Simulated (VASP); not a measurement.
A run of VASP 6.6.1:

Contents of INCAR:

```
SYSTEM = HfB2
  ALGO = Normal
  EDIFF = 1E-6
  ENCUT = 500
  GGA = PE
  GGA_COMPAT = .FALSE.
  ISIF = 2
  ISMEAR = -1
  LASPH = .TRUE.
  LCHARG = .FALSE.
  LREAL = .FALSE.
  LWAVE = .FALSE.
  NBANDS = 15
  NELM = 120
  PREC = Accurate
  SIGMA = 0.1
```

Contents of KPOINTS:

```
k-points
0
G
  8 8 8
  0 0 0
```

Contents of POSCAR:

```
HfB2
1.0
    3.1433302003      0.0000000000      0.0000000000
   -1.5716651001      2.7222038059      0.0000000000
    0.0000000000      0.0000000000      3.4726475530
Hf B
1 2
Direct
    0.0000000000      0.0000000000      0.0000000000
    0.3333333333      0.6666666667      0.5000000000
    0.6666666667      0.3333333333      0.5000000000
```

Potentials or basis: VASP PAW PBE potentials, release 64 (Hf_pv, B).

The run is started by

```console
$ cat potpaw_PBE.64/Hf_pv/POTCAR potpaw_PBE.64/B/POTCAR > POTCAR
$ mpirun -np 1 vasp_std > vasp.out
```

Hardware: 1 thread of Intel(R) Xeon(R) Processor (Emerald Rapids), on a shared host.

Question: Estimate the wall time of this run.

Answer: It took 13 s on 1 thread of Intel(R) Xeon(R) Processor (Emerald Rapids), with other jobs on the host, peak memory 0.15 GiB. Counts: scf iterations 13, k points 50.
